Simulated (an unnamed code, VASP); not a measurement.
# Two plane-wave programs on SiP5

```xyz
6
Lattice="3.5381 0.0000 -0.0360 0.0000 3.4601 0.0000 -0.1578 0.0000 7.4955" Properties=species:S:1:pos:R:3 pbc="T T T"
Si    0.0000    0.0000    0.0000
P     1.7928    1.7301    4.9597
P     3.3014    0.0000    5.0081
P     1.5875    1.7301    2.4997
P     0.0788    0.0000    2.4514
P     1.7690    1.7301   -0.0180
```

Change from the starting cell: species swapped into the BaBi5 type (P2/m, No. 10).

Alike in both runs: functional PBE; k mesh 10 × 10 × 4; occupations gaussian, width 0.1 eV; no spin polarisation.

The unnamed code relaxed the structure, and its values are those at the end. VASP's run is a single point on that final structure, the one shown.

|  | VASP | unnamed code |
| --- | --- | --- |
| version | VASP 6.6.1 | unnamed code |
| potentials or method | VASP PAW PBE potentials, release 64 (Si, P) | scalar-relativistic, plane waves, PAW |
| plane-wave cutoff (eV) | 520 | 420 |
| valence electrons in the cell | 29 | 29 |

```tsv
	VASP	unnamed code	unnamed code less VASP
gap on the k mesh at the Fermi level (eV)	none	none	-
pressure (GPa)	-0.2	0.0	+0.21
rms of the force components (eV/Å)	0.018	0.002	-0.0166
```

A gap of «none» marks a metal or a gap that the smearing closes. With one functional, cell and mesh, what is left measures potentials, basis and numerics.

How long it took:

- unnamed code: 285 s of wall time on 1 thread of an Intel Xeon at 2.5 GHz (Skylake/Cascade Lake), started by `dft run input.yaml --threads 1 --pin off --max-ram 2560MiB --backend cpu --events-out ev --progress --plain --runs-dir out`.

Each time is that of a single run on a host shared with other jobs, which can slow it. The unnamed code's time covers its whole relaxation, of 10 steps. The unnamed code was a development build. These times show the scale of the cost.
